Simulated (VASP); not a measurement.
# Li (Pm-3n) in VASP: further runs, part 2 of 2

VASP 6.6.1.

### Step 3. Single point, r2SCAN

The input, POSCAR:

```
Li
1.0
    5.5195197893      0.0000000000      0.0000000000
    0.0000000000      5.5195197893      0.0000000000
    0.0000000000      0.0000000000      5.5195197893
Li
8
Direct
    1.0000000000      0.0000000000      1.0000000000
    0.5000000000      0.5000000000      0.5000000000
    0.2500000000      1.0000000000      0.5000000000
    0.7500000000      1.0000000000      0.5000000000
    0.5000000000      0.2500000000      1.0000000000
    0.5000000000      0.7500000000      1.0000000000
    0.0000000000      0.5000000000      0.2500000000
    0.0000000000      0.5000000000      0.7500000000
```

The input, INCAR.step1:

```
SYSTEM = Li
PREC = Accurate ; ENCUT = 520
ISMEAR = -1 ; SIGMA = 0.1
LREAL = .False. ; LASPH = .True.
NELM = 80 ; NBANDS = 22
GGA = PE ; ALGO = Normal
EDIFF = 1E-4 ; LWAVE = .True.
LCHARG = .False.
```

The input, INCAR.step2:

```
SYSTEM = Li
PREC = Accurate ; ENCUT = 520
EDIFF = 1E-7 ; ISMEAR = -1
SIGMA = 0.1 ; LREAL = .False.
LASPH = .True. ; NELM = 80
ALGO = Normal ; ISIF = 2
LWAVE = .False. ; LCHARG = .False.
METAGGA = R2SCAN ; LMIXTAU = .True.
NBANDS = 22 ; ISTART = 1
```

The input, KPOINTS:

```
regular mesh
0
Gamma
  6 6 6
  0 0 0
```

Potentials or basis: VASP PAW PBE potentials, release 64 (Li_sv).

On the command line:

```bash
$ cat potpaw_PBE.64/Li_sv/POTCAR > POTCAR
$ cp INCAR.step1 INCAR
$ mpirun -np 1 vasp_std > vasp.out
$ cp INCAR.step2 INCAR
$ mpirun -np 1 vasp_std > vasp.out
```

OUTCAR:

```text
SYSTEM = Li
   PREC = Accurate
   ENCUT = 520
   EDIFF = 1E-7
   ISMEAR = -1
   LREAL = .False.
   LASPH = .True.
   NELM = 80
   ISIF = 2
   METAGGA = R2SCAN
   ISTART = 1

 ion  position               nearest neighbor table
   1  0.000  0.000  0.000-
   2  0.500  0.500  0.500-
   3  0.250  0.000  0.500-
   4  0.750  0.000  0.500-
   5  0.500  0.250  0.000-
   6  0.500  0.750  0.000-
   7  0.000  0.500  0.250-
   8  0.000  0.500  0.750-
[... 705 lines left out ...]
  -------------------------------------------------------------------------------------
  Total       -0.4251028     -0.4251028     -0.4251028     -0.0000000     -0.0000000     -0.0000000
  in kB       -4.0504256     -4.0504256     -4.0504256     -0.0000000     -0.0000000     -0.0000000
  external PRESSURE =      -4.0504256 kB  Pullay stress =       0.0000000 kB

 VOLUME and BASIS-vectors are now :
 -----------------------------------------------------------------------------
  energy-cutoff  :      520.00
  volume of cell :      168.15
      direct lattice vectors                 reciprocal lattice vectors
     5.519519789  0.000000000  0.000000000     0.181175182  0.000000000  0.000000000
     0.000000000  5.519519789  0.000000000     0.000000000  0.181175182  0.000000000
     0.000000000  0.000000000  5.519519789     0.000000000  0.000000000  0.181175182

 POSITION                                       TOTAL-FORCE (eV/Angst)
 -----------------------------------------------------------------------------------
      0.00000      0.00000      0.00000        -0.000000      0.000000     -0.000000
      2.75976      2.75976      2.75976        -0.000000      0.000000     -0.000000
      1.37988      0.00000      2.75976        -0.000000      0.000000     -0.000000
      4.13964      0.00000      2.75976         0.000000     -0.000000      0.000000
      2.75976      1.37988      0.00000         0.000000      0.000000     -0.000000
      2.75976      4.13964      0.00000         0.000000     -0.000000      0.000000
      0.00000      2.75976      1.37988        -0.000000      0.000000     -0.000000
      0.00000      2.75976      4.13964         0.000000     -0.000000      0.000000
 -----------------------------------------------------------------------------------
    total drift:                                0.000000     -0.000000     -0.000000

  FREE ENERGIE OF THE ION-ELECTRON SYSTEM (eV)
  ---------------------------------------------------
  free  energy   TOTEN  =       -18.9786065265 eV

  energy  without entropy=      -18.8565679782  energy(sigma->0) =      -18.91758725
```

OUTCAR.step1:

```text
SYSTEM = Li
   PREC = Accurate
   ENCUT = 520
   ISMEAR = -1
   LREAL = .False.
   LASPH = .True.
   NELM = 80
[... 738 lines left out ...]
      2.75976      4.13964      0.00000        -0.000000      0.000000      0.000000
      0.00000      2.75976      1.37988         0.000000     -0.000000     -0.000000
      0.00000      2.75976      4.13964        -0.000000      0.000000      0.000000
 -----------------------------------------------------------------------------------
    total drift:                                0.000000     -0.000000     -0.000000

  FREE ENERGIE OF THE ION-ELECTRON SYSTEM (eV)
  ---------------------------------------------------
  free  energy   TOTEN  =       -15.1663175403 eV

  energy  without entropy=      -15.0364583492  energy(sigma->0) =      -15.10138794
```

It took 9.6 min on 1 thread of Intel Xeon Platinum 8375C at 2.90GHz (Ice Lake), shared host; peak memory 0.31 GiB.

Results:

| Property | Result |
| --- | --- |
| Free energy | -18.9786 eV |
| Band gap on the k mesh | zero (bands 12 and 13 overlap by 1.20 eV) |

Caveat: the cutoff is under 1.25 times the usual one of these potentials, so pressure, stress and relaxed cells hold a basis-set (Pulay) error; the PAW data sets were made with another functional, which shifts forces and pressure a little.

### Step 4. Relaxation of cell and atoms, r2SCAN

This run uses another cell than the first one, of 21.61 Å³/atom.

The input, POSCAR:

```
Li
1.0
    5.5706665117      0.0000000000      0.0000000000
    0.0000000000      5.5706665117      0.0000000000
    0.0000000000      0.0000000000      5.5706665117
Li
8
Direct
    0.0000000000      0.0000000000      0.0000000000
    0.5000000000      0.5000000000      0.5000000000
    0.2500000000      0.0000000000      0.5000000000
    0.7500000000      0.0000000000      0.5000000000
    0.5000000000      0.2500000000      0.0000000000
    0.5000000000      0.7500000000      0.0000000000
    0.0000000000      0.5000000000      0.2500000000
    0.0000000000      0.5000000000      0.7500000000
```

The input, INCAR.step1:

```
SYSTEM = Li
ALGO     = Normal         ! electronic algorithm
EDIFF    = 1E-4           ! SCF threshold, eV
ENCUT    = 600            ! plane-wave cutoff, eV
GGA      = PE             ! functional
ISMEAR   = -1             ! smearing method
LASPH    = .TRUE.         ! aspherical terms in the spheres
LCHARG   = .FALSE.        ! write CHGCAR
LREAL    = .FALSE.        ! projectors in reciprocal space
LWAVE    = .TRUE.         ! write WAVECAR
NELM     = 80             ! most SCF steps
PREC     = Accurate       ! precision mode
SIGMA    = 0.1            ! smearing width, eV
```

The input, INCAR.step2:

```
SYSTEM = Li
ALGO     = Normal         ! electronic algorithm
EDIFF    = 1E-6           ! SCF threshold, eV
EDIFFG   = -0.01          ! ionic threshold
ENCUT    = 600            ! plane-wave cutoff, eV
IBRION   = 2              ! ionic algorithm
ISIF     = 3              ! what is computed and relaxed
ISMEAR   = -1             ! smearing method
ISTART   = 1            
LASPH    = .TRUE.         ! aspherical terms in the spheres
LCHARG   = .FALSE.        ! write CHGCAR
LMIXTAU  = .TRUE.       
LREAL    = .FALSE.        ! projectors in reciprocal space
LWAVE    = .FALSE.        ! write WAVECAR
METAGGA  = R2SCAN         ! meta-GGA
NELM     = 80             ! most SCF steps
NSW      = 80             ! ionic steps
PREC     = Accurate       ! precision mode
SIGMA    = 0.1            ! smearing width, eV
```

The input, KPOINTS:

```
k-points
0
G
  5 5 5
  0 0 0
```

On the command line:

```bash
$ cat potpaw_PBE.64/Li_sv/POTCAR > POTCAR
$ cp INCAR.step1 INCAR
$ mpirun -np 1 vasp_std > vasp.out
$ cp INCAR.step2 INCAR
$ mpirun -np 1 vasp_std > vasp.out
```

Wall time 13 min (1 thread of Intel Xeon Platinum 8375C at 2.90GHz (Ice Lake), shared host); peak memory 0.37 GiB.

The run converged. Its results:

```yaml
Free_energy: -19.0205 eV
Relaxed_volume: 20.25 Å³/atom
Relaxed_cell: a = 5.452 Å, b = 5.452 Å, c = 5.452 Å, α = 90.00°, β = 90.00°, γ = 90.00°
Space_group_after_relaxing_to_0.1_Å: Pm-3n (No. 223)
Energy_gained_by_relaxing: 1.1 meV/atom
Ionic_steps: 5
Pressure_after_relaxing: 0.0 GPa
Band_gap_on_the_k_mesh: zero (bands 12 and 13 overlap by 0.56 eV)
```

The path:
| step | energy change (eV) | largest force (eV/Å) | pressure (GPa) | volume (Å³) |
| --- | --- | --- | --- | --- |
| 1 | 0.0000 | 0.0000 | -0.38 | 172.87 |
| 2 | -0.0024 | 0.0000 | -0.37 | 171.60 |
| 3 | -0.0099 | 0.0000 | -0.40 | 167.83 |
| 4 | -0.0065 | 0.0000 | 0.12 | 160.46 |
| 5 | -0.0090 | 0.0000 | 0.00 | 162.03 |

Final structure:
```yaml
crystal:
  lattice:
    - [5.45169, 0.00000, 0.00000]
    - [0.00000, 5.45169, 0.00000]
    - [0.00000, 0.00000, 5.45169]
  atoms:
    - { symbol: Li, position: [0.00000, 0.00000, 0.00000] }
    - { symbol: Li, position: [0.50000, 0.50000, 0.50000] }
    - { symbol: Li, position: [0.25000, 0.00000, 0.50000] }
    - { symbol: Li, position: [0.75000, 0.00000, 0.50000] }
    - { symbol: Li, position: [0.50000, 0.25000, 0.00000] }
    - { symbol: Li, position: [0.50000, 0.75000, 0.00000] }
    - { symbol: Li, position: [0.00000, 0.50000, 0.25000] }
    - { symbol: Li, position: [0.00000, 0.50000, 0.75000] }
```

Levels at points of the mesh, in eV from the Fermi level:
```tsv
k point	band 8	band 9	band 10	band 11	band 12	band 13	band 14	band 15	band 16	band 17
(0.00, 0.00, 0.00)	-48.11	-3.91	-0.36	-0.36	-0.36	0.64	0.64	0.91	3.92	3.92
```

Caveat: the cutoff is under 1.25 times the usual one of these potentials, so pressure, stress and relaxed cells hold a basis-set (Pulay) error; the PAW data sets were made with another functional, which shifts forces and pressure a little.

### Step 5. The runs side by side

```tsv
task	cell	k mesh	cutoff (eV)	gap on the mesh (eV)
single point	a = 5.520 Å, 8 atoms	5 × 5 × 5	520	none
single point	a = 5.520 Å, 8 atoms	6 × 6 × 6	520	none
relaxation of cell and atoms	relaxed from a = 5.571 Å, 8 atoms	5 × 5 × 5	600	none
```

Alike in all rows: level r2SCAN; potentials or basis VASP PAW PBE potentials, release 64 (Li_sv); no spin polarisation; smearing fermi-dirac 0.1 eV.

Caveats: the cutoff is under 1.25 times the usual one of these potentials, so pressure, stress and relaxed cells hold a basis-set (Pulay) error; the PAW data sets were made with another functional, which shifts forces and pressure a little.

Absolute energies hang on the potentials; compare differences alone.
